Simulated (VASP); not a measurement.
A run of VASP 6.6.1 is set up as follows.

Contents of INCAR:

```
ALGO = Normal ; DIPOL = 0.5 0.5 0.500
EDIFF = 1E-6 ; ENCUT = 400
GGA = PE ; GGA_COMPAT = F
IDIPOL = 3 ; ISIF = 2
ISMEAR = 0 ; IVDW = 12
LASPH = T ; LCHARG = F
LDIPOL = T ; LREAL = F
LWAVE = F ; NBANDS = 18
NELM = 120 ; NELMDL = -8
PREC = Accurate ; SIGMA = 0.1
```

KPOINTS

```
k-points
0
Gamma
  6 6 1
```

Contents of POSCAR:

```
PtSe2
1.0
    3.7714573929      0.0000000000      0.0000000000
   -1.8857286965      3.2661779116      0.0000000000
    0.0000000000      0.0000000000     31.1214999557
Se Pt
2 1
Direct
    0.6666666667      0.3333333333      0.4588588278
    0.3333333333      0.6666666667      0.5411411722
    0.0000000000      0.0000000000      0.5000000000
```

Potentials or basis: VASP PAW PBE potentials, release 64 (Se, Pt).

Run with:

```sh
$ cat potpaw_PBE.64/Se/POTCAR potpaw_PBE.64/Pt/POTCAR > POTCAR
$ mpirun -np 1 vasp_std > vasp.out
```

Question: Estimate the band gap on the k mesh.

Answer: 1.64 eV (least direct gap 1.75 eV).

Question: Estimate the largest force.

Answer: 0.082 eV/Å.

Question: Predict the dispersion energy per atom.

Answer: -0.290 eV.

Forces in eV/Å, atoms in the order of the input:
```
Se   0.000  0.000 -0.082
Se   0.000  0.000  0.082
Pt   0.000  0.000  0.000
```

Caveat: the cell differs from its parent crystal (a layer taken out of the bulk); spin-orbit coupling is left out, which moves the levels of the heavy elements.

The PBE+D3(BJ) single point behind this (3 atoms in its input) took 2.7 min of wall time on one MPI rank of Intel Xeon 8481C. The host was shared, so the time is rough.
